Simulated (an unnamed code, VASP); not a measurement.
# Two plane-wave programs on Co

Contents of INCAR:

```
SYSTEM = Co
PREC = Accurate
ENCUT = 520
EDIFF = 1E-8
ISMEAR = -1
SIGMA = 0.05
LREAL = .FALSE.
LASPH = .TRUE.
NELM = 150
ALGO = Normal
ISIF = 2
LWAVE = .FALSE.
LCHARG = .FALSE.
ISPIN = 2
MAGMOM = 2 2
LORBIT = 11
LMAXMIX = 4
GGA = PE
LEFG = .TRUE.
NBANDS = 20
```

KPOINTS

```
Automatic mesh
0
G
  12 12 12
  0 0 0
```

POSCAR

```
Co
1.0
    0.0000000000      2.5222492568      2.5222492568
    2.5222492568      0.0000000000      2.5222492568
    2.5222492568      2.5222492568      0.0000000000
Co
2
Direct
    0.0000000000      0.0000000000      0.0000000000
    0.2500000000      0.2500000000      0.2500000000
```

Input for the unnamed code:

```yaml
crystal:
  lattice:
    - [0.0, 2.5222492568, 2.5222492568]
    - [2.5222492568, 0.0, 2.5222492568]
    - [2.5222492568, 2.5222492568, 0.0]
  atoms:
    - { symbol: Co, position: [0.0, 0.0, 0.0], spin: 2.0 }
    - { symbol: Co, position: [0.25, 0.25, 0.25], spin: 2.0 }
magnetization:
  spin_polarized: true
kpoints:
  mp_grid: { grid: [12, 12, 12] }
scf:
  occupations: { method: fermi_dirac, width: 0.05 }
hamiltonian:
  xc: pbe
  pseudopotentials: { kind: paw }
output:
  forces: true
  stress: true
  eigenvalues: true
  efg: { contact_densities: true }
```

Change from the starting cell: volume scaled by 0.98, PAW files.

Alike in both runs: task electric field gradients; functional PBE; k mesh 12 × 12 × 12; occupations fermi-dirac, width 0.05 eV; collinear spin.

|  | VASP | unnamed code |
| --- | --- | --- |
| version | VASP 6.6.1 | unnamed code |
| potentials or method | VASP PAW PBE potentials, release 64 (Co) | PAW with the unnamed code's default frozen-core files, scalar-relativistic |
| plane-wave cutoff (eV) | 520 | 420 |
| valence electrons in the cell | 18 | 34 |

```csv
,VASP,unnamed code,unnamed code less VASP
pressure (GPa),1.5,2.2,+0.69
net moment per atom (μB),1.72,1.72,+0.004
size of the moment on the site where the two differ most (μB),1.71,1.73,+0.025
```

Site moments also hang on the region over which each program counts them. VASP's potentials hold 18 valence electrons a cell and the unnamed code's 34, so a difference there can come from the potentials and not from the codes.

Time and hardware:

- unnamed code: 8.7 s of wall time on 1 thread (processor not recorded), started by `dft run input.yaml --threads 1 --pin off --max-ram 3072MiB --backend cpu --events-out ev --progress --plain --runs-dir out`.

Each time is that of a single run on a host shared with other jobs, which can slow it. A time includes anything else that the run computed. The unnamed code was a development build. These times show the scale of the cost.
